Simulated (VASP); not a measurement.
# SiC (P6_3mc) in VASP: single point with PBE

Aim: the single point of SiC with PBE.

All numbers are computed with VASP 6.6.1; they aren't measurements. Logs are shortened: lines on timing, memory, paths and dates and some standing lists are left out, and cuts for length are marked.

### 1 The cell of the first run

It takes space group P6_3mc (No. 186, hexagonal). Conventional cell: a = 3.076 Å, b = 3.076 Å, c = 10.071 Å, α = 90.00°, β = 90.00°, γ = 120.00°. Si (site symmetry 3m) has 4 C at 1.88 to 1.89 Å within 2.5 Å. Within 2.5 Å of Si (site symmetry 3m) lie 4 C at 1.88 to 1.89 Å. Within 2.5 Å of C (site symmetry 3m) lie 4 Si at 1.88 to 1.89 Å. C (site symmetry 3m) has 4 Si at 1.88 to 1.89 Å within 2.5 Å.

### 2 Single point, PBE

INCAR

```
ALGO     = Normal         # electronic algorithm
EDIFF    = 1E-6           # SCF threshold, eV
ENCUT    = 600            # plane-wave cutoff, eV
GGA      = PE             # functional
GGA_COMPAT= F            
ISIF     = 2              # what is computed and relaxed
ISMEAR   = 0              # smearing method
LASPH    = T              # aspherical terms in the spheres
LCHARG   = T              # write CHGCAR
LELF     = T              # ELF
LREAL    = F              # projectors in reciprocal space
LVHAR    = T            
LWAVE    = F              # write WAVECAR
NBANDS   = 26             # bands
NELM     = 120            # most SCF steps
PREC     = Accurate       # precision mode
SIGMA    = 0.01           # smearing width, eV
```

KPOINTS

```
k-points
0
Gamma
  12 12 2
```

POSCAR

```
SiC
1.0
    3.0756940000      0.0000000000      0.0000000000
   -1.5378470000      2.6636290000      0.0000000000
    0.0000000000      0.0000000000     10.0706460000
Si C
4 4
Direct
    0.6666666667      0.3333333333      0.9378420000
    0.3333333333      0.6666666667      0.4378420000
    0.0000000000      0.0000000000      0.6878940000
    0.0000000000      0.0000000000      0.1878940000
    0.6666666667      0.3333333333      0.7498030000
    0.3333333333      0.6666666667      0.2498030000
    0.0000000000      0.0000000000      0.5004600000
    0.0000000000      0.0000000000      0.0004600000
```

Potentials or basis: VASP PAW PBE potentials, release 64 (Si, C).

The run is started by

```console
$ cat potpaw_PBE.64/Si/POTCAR potpaw_PBE.64/C/POTCAR > POTCAR
$ mpirun -np 1 vasp_std > vasp.out
```

OUTCAR:

```text
EDIFF = 1E-6
   ENCUT = 600
   GGA = PE
   ISIF = 2
   ISMEAR = 0
   LASPH = T
   LREAL = F
   NELM = 120
   PREC = Accurate

 ion  position               nearest neighbor table
   1  0.667  0.333  0.938-   8 1.88   8 1.88   8 1.88   5 1.89   3 3.08   3 3.08   3 3.08   4 3.08
                             4 3.08   4 3.08
   2  0.333  0.667  0.438-   7 1.88   7 1.88   7 1.88   6 1.89   4 3.08   4 3.08   4 3.08   3 3.08
                             3 3.08   3 3.08
   3  0.000  0.000  0.688-   5 1.88   5 1.88   5 1.88   7 1.89   1 3.08   1 3.08   1 3.08   2 3.08
                             2 3.08   2 3.08
   4  0.000  0.000  0.188-   6 1.88   6 1.88   6 1.88   8 1.89   2 3.08   2 3.08   2 3.08   1 3.08
                             1 3.08   1 3.08
   5  0.667  0.333  0.750-   3 1.88   3 1.88   3 1.88   1 1.89
   6  0.333  0.667  0.250-   4 1.88   4 1.88   4 1.88   2 1.89
   7  0.000  0.000  0.500-   2 1.88   2 1.88   2 1.88   3 1.89
   8  0.000  0.000  0.000-   1 1.88   1 1.88   1 1.88   4 1.89

  LATTYP: Found a hexagonal cell.
 ALAT       =     3.0756940000
 C/A-ratio  =     3.2742678563

  Lattice vectors:

 A1 = (   3.0756940000,   0.0000000000,   0.0000000000)
 A2 = (  -1.5378470000,   2.6636290000,   0.0000000000)
 A3 = (   0.0000000000,   0.0000000000,  10.0706460000)

Analysis of symmetry for initial positions (statically):
=====================================================================
 Subroutine PRICEL returns:
 Original cell was already a primitive cell.

 Routine SETGRP: Setting up the symmetry group for a
 hexagonal supercell.

 Subroutine GETGRP returns: Found 12 space group operations
 (whereof  6 operations were pure point group operations)
 out of a pool of 24 trial point group operations.

The static configuration has the point symmetry C_3v.
 The point group associated with its full space group is C_6v.

Analysis of symmetry for dynamics (positions and initial velocities):
=====================================================================
 Subroutine PRICEL returns:
 Original cell was already a primitive cell.

 Routine SETGRP: Setting up the symmetry group for a
 hexagonal supercell.

 Subroutine GETGRP returns: Found 12 space group operations
 (whereof  6 operations were pure point group operations)
 out of a pool of 24 trial point group operations.

The dynamic configuration has the point symmetry C_3v.
 The point group associated with its full space group is C_6v.

 Subroutine INISYM returns: Found 12 space group operations
 (whereof  6 operations are pure point group operations),
 and found     1 'primitive' translations

----------------------------------------------------------------------------------------

                                     Primitive cell

  volume of cell :      82.5038

  direct lattice vectors                    reciprocal lattice vectors
     3.075694000  0.000000000  0.000000000     0.325129873  0.187713830  0.000000000
    -1.537847000  2.663629000  0.000000000     0.000000000  0.375427659  0.000000000
     0.000000000  0.000000000 10.070646000     0.000000000  0.000000000  0.099298496

  length of vectors
     3.075694000  3.075693880 10.070646000     0.375427644  0.375427659  0.099298496

  position of ions in fractional coordinates (direct lattice)
     0.666666667  0.333333333  0.937842000
     0.333333333  0.666666667  0.437842000
     0.000000000  0.000000000  0.687894000
     0.000000000  0.000000000  0.187894000
     0.666666667  0.333333333  0.749803000
     0.333333333  0.666666667  0.249803000
     0.000000000  0.000000000  0.500460000
     0.000000000  0.000000000  0.000460000

  ion indices of the primitive-cell ions
   primitive index   ion index
                 1           1
                 2           2
                 3           3
                 4           4
                 5           5
                 6           6
                 7           7
                 8           8

----------------------------------------------------------------------------------------

 KPOINTS: k-points

Automatic generation of k-mesh.
 Grid dimensions read from file:
 generate k-points for:   12   12    2

 Generating k-lattice:

  Cartesian coordinates                     Fractional coordinates (reciprocal lattice)
     0.027094156  0.015642819  0.000000000     0.083333333 -0.000000000  0.000000000
     0.000000000  0.031285638  0.000000000     0.000000000  0.083333333  0.000000000
     0.000000000  0.000000000  0.049649248     0.000000000  0.000000000  0.500000000

  Length of vectors
     0.031285637  0.031285638  0.049649248

  Shift w.r.t. Gamma in fractional coordinates (k-lattice)
     0.000000000  0.000000000  0.000000000

 Subroutine IBZKPT returns following result:
 ===========================================

 Found     38 irreducible k-points:

 Following reciprocal coordinates:
            Coordinates               Weight
  0.000000  0.000000  0.000000      1.000000
  0.083333  0.000000  0.000000      6.000000
  0.166667  0.000000  0.000000      6.000000
  0.250000  0.000000  0.000000      6.000000
  0.333333  0.000000  0.000000      6.000000
  0.416667  0.000000  0.000000      6.000000
[... 16 lines left out ...]
  0.250000  0.000000  0.500000      6.000000
  0.333333  0.000000  0.500000      6.000000
 [... further k-points ...]
   k-points           NKPTS =     38   k-points in BZ     NKDIM =     38   number of bands    NBANDS=     26
   number of dos      NEDOS =    301   number of ions     NIONS =      8
   total plane-waves  NPLWV =  62720
   dimension x,y,z NGX =    28 NGY =   28 NGZ =   80
   dimension x,y,z NGXF=    56 NGYF=   56 NGZF=  160
   ions per type =               4   4
   NGX,Y,Z   is equivalent  to a cutoff of  15.13, 15.13, 13.21 a.u.
   NGXF,Y,Z  is equivalent  to a cutoff of  30.27, 30.27, 26.41 a.u.
 SYSTEM =  unknown system
   PREC   = accura    normal or accurate (medium, high low for compatibility)
   ISTART =      0    job   : 0-new  1-cont  2-samecut
   ICHARG =      2    charge: 1-file 2-atom 10-const
   ISPIN  =      1    spin polarized calculation?
   LNONCOLLINEAR =      F non collinear calculations
   LSORBIT =      F    spin-orbit coupling
   LASPH  =      T    aspherical Exc in radial PAW
   ENCUT  =  600.0 eV  44.10 Ry    6.64 a.u.   6.14  6.14 20.11*2*pi/ulx,y,z
   NELM   =    120;   NELMIN=  2; NELMDL= -5     # of ELM steps
   EDIFF  = 0.1E-05   stopping-criterion for ELM
   LREAL  =      F    real-space projection
   EDIFFG = 0.1E-04   stopping-criterion for IOM
   NSW    =      0    number of steps for IOM
   IBRION =     -1    ionic relax: 0-MD 1-quasi-New 2-CG
   NFREE  =      0    steps in history (QN), initial steepest desc. (CG)
   ISIF   =      2    stress and relaxation
   ISYM   =      2    0-nonsym 1-usesym 2-fastsym
   POTIM  = 0.5000    time-step for ionic-motion
   TEBEG  =    0.0;   TEEND  =   0.0 temperature during run
   PSTRESS=    0.0 pullay stress
   NELECT =      32.0000    total number of electrons
   NUPDOWN=      -1.0000    fix difference up-down
   EMIN   =  10.00;   EMAX   =-10.00  energy-range for DOS
   EFERMI =   0.00;   METHOD = LEGACY
   ISMEAR =     0;   SIGMA  =   0.01  broadening in eV -4-tet -1-fermi 0-gaus
   EFERMI_NEDOS =   21; number of points for ismear=-14 and -15
   IALGO  =     38    algorithm
   IMIX   =      4    mixing-type and parameters
     AMIX     =   0.40;   BMIX     =  1.00
     AMIX_MAG =   1.60;   BMIX_MAG =  1.00
  volume/ion in A,a.u.               =      10.31        69.60
  Fermi-wavevector in a.u.,A,eV,Ry     =   1.193897  2.256138 19.393600  1.425389
  Thomas-Fermi vector in A             =   2.329900
   LORBIT       =      0    0 simple, 1 ext, 2 COOP (PROOUT), +10 PAW based schemes
   GGA     = PE    functional components
   LHFCALC =     F    Hartree Fock is set to
   AEXX    =    0.0000 exact exchange contribution
   IVDW    =     0    specifies the selected vdW correction
   LEPSILON=     F    determine dielectric tensor
   LRPA    =     F    only Hartree local field effects (RPA)
 non-spin polarized calculation
 Gauss-broadening in eV      SIGMA  =   0.01
  energy-cutoff  :      600.00
  volume of cell :       82.50
 maximum number of plane-waves:      2790
 NGX is ok and might be reduce to    28

 number of electron      32.0000001 magnetization

 Free energy of the ion-electron system (eV)
  ---------------------------------------------------
  ext. energy  EPLUGINS =         0.00000000
  ---------------------------------------------------
  free energy    TOTEN  =       -60.23638901 eV

  energy without entropy =      -60.23638901  energy(sigma->0) =      -60.23638901

 E-fermi :   8.2797     XC(G=0): -11.3672

 val. band max:        8.2101302927   @ k =   0.0000   0.0000   0.0000
 cond. band min:      10.4360656899   @ k =   0.5000   0.0000   0.0000
 fundamental gap:      2.2259353973
 Fermi energy:         8.2797468079

 k-point     1 :       0.0000    0.0000    0.0000
  band No.  band energies     occupation
      1      -7.2958      2.00000
      2      -6.1160      2.00000
      3      -6.0795      2.00000
      4      -3.7194      2.00000
      5      -0.4175      2.00000
      6       3.8228      2.00000
[... 18 lines left out ...]
     25      15.6252      0.00000
     26      16.2835      0.00000

 k-point     2 :       0.0833    0.0000    0.0000
  band No.  band energies     occupation
      1      -7.1749      2.00000
      2      -5.9991      2.00000
      3      -5.9620      2.00000
      4      -3.6172      2.00000
      5      -0.3064      2.00000
      6       3.8607      2.00000
[... 18 lines left out ...]
     25      15.6633      0.00000
[... 608 lines left out ...]
     25      16.8013      0.00000
     26      16.8013      0.00000

 k-point    24 :       0.3333    0.0000    0.5000
  band No.  band energies     occupation
      1      -5.1523      2.00000
      2      -5.1523      2.00000
      3      -3.1507      2.00000
      4      -3.1507      2.00000
      5       1.1634      2.00000
      6       1.1634      2.00000
[... 18 lines left out ...]
     25      16.5759      0.00000
     26      16.5759      0.00000

 [... further k-points ...]

------------------------ aborting loop because EDIFF is reached ----------------------------------------

  FORCE on cell =-STRESS in cart. coord.  units (eV):
  Direction    XX          YY          ZZ          XY          YZ          ZX
  --------------------------------------------------------------------------------------
  -------------------------------------------------------------------------------------
  Total        1.9364289      1.9364287      1.8798035     -0.0000000      0.0000000     -0.0000000
  in kB       37.6043376     37.6043336     36.5047061     -0.0000000      0.0000000     -0.0000000
  external PRESSURE =      37.2377924 kB  Pullay stress =       0.0000000 kB

 VOLUME and BASIS-vectors are now :
 -----------------------------------------------------------------------------
  energy-cutoff  :      600.00
  volume of cell :       82.50
      direct lattice vectors                 reciprocal lattice vectors
     3.075694000  0.000000000  0.000000000     0.325129873  0.187713830  0.000000000
    -1.537847000  2.663629000  0.000000000     0.000000000  0.375427659  0.000000000
     0.000000000  0.000000000 10.070646000     0.000000000  0.000000000  0.099298496

 POSITION                                       TOTAL-FORCE (eV/Angst)
 -----------------------------------------------------------------------------------
      1.53785      0.88788      9.44467        -0.000000      0.000000     -0.003268
     -0.00000      1.77575      4.40935         0.000000     -0.000000     -0.003268
      0.00000      0.00000      6.92754         0.000000     -0.000000      0.000560
      0.00000      0.00000      1.89221        -0.000000     -0.000000      0.000560
      1.53785      0.88788      7.55100        -0.000000      0.000000      0.004286
     -0.00000      1.77575      2.51568         0.000000     -0.000000      0.004286
      0.00000      0.00000      5.03996         0.000000      0.000000     -0.001578
      0.00000      0.00000      0.00463        -0.000000      0.000000     -0.001578
 -----------------------------------------------------------------------------------
    total drift:                                0.000000      0.000000      0.000069

  FREE ENERGIE OF THE ION-ELECTRON SYSTEM (eV)
  ---------------------------------------------------
  free  energy   TOTEN  =       -60.2363890087 eV

  energy  without entropy=      -60.2363890087  energy(sigma->0) =      -60.23638901
```

Run time: 97 s. Hardware: 1 thread of Intel Xeon 8481C, shared host; peak memory 0.26 GiB.

Results:

```yaml
Free_energy: -60.2364 eV
Pressure: 3.7 GPa
Largest_force: 0.004 eV/Å
Band_gap_on_the_k_mesh: 2.23 eV (least direct gap 3.35 eV)
```

Forces in eV/Å, atoms in the order of the input:
```
Si   0.000  0.000 -0.003
Si   0.000  0.000 -0.003
Si   0.000  0.000  0.001
Si   0.000  0.000  0.001
C    0.000  0.000  0.004
C    0.000  0.000  0.004
C    0.000  0.000 -0.002
C    0.000  0.000 -0.002
```

Stress tensor (GPa, compression positive):
```
3.76 0.00 0.00
0.00 3.76 0.00
0.00 0.00 3.65
```

Caveat: the cell stands under pressure. A k mesh can miss the band edges.
